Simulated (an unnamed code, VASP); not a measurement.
**One calculation of Sr, two programs**

```
Sr
1.0
     0.00000    3.10202    3.10202
     3.10202    0.00000    3.10202
     3.10202    3.10202    0.00000
Sr
1
Direct
  0.00000 0.00000 0.00000
```

Alike in both runs: task single point; functional revPBE; k mesh 8 × 8 × 8; occupations gaussian, width 0.025 eV; non-collinear spin, spin-orbit coupling.

```csv
,VASP,unnamed code
version,VASP 6.6.1,unnamed code
potentials or method,"VASP PAW PBE potentials, release 64 (Sr_sv)",unnamed-code PAW
plane-wave cutoff (eV),520,420
valence electrons in the cell,10,10
```

|  | VASP | unnamed code | unnamed code less VASP |
| --- | --- | --- | --- |
| pressure (GPa) | -0.4 | -0.4 | +0.01 |

VASP's potentials were made for PBE, not for revPBE.

Run times:

|  | VASP | unnamed code |
| --- | --- | --- |
| wall time | not given | 2.7 s |
| run on | 1 core | 1 thread |
| processor | Intel Xeon Platinum 8259CL (Skylake/Cascade Lake) | Arm Neoverse V2 |
| launch command | `mpirun -np 1 vasp_ncl > vasp.out` | `dft run input.yaml --threads 1 --pin off --max-ram 2560MiB --backend cpu --events-out ev --progress --plain --runs-dir out` |

Each run was timed once on a shared host, so it is rough. A run may also have computed things that aren't shown. The unnamed code was a development build. These times show the scale of the cost.
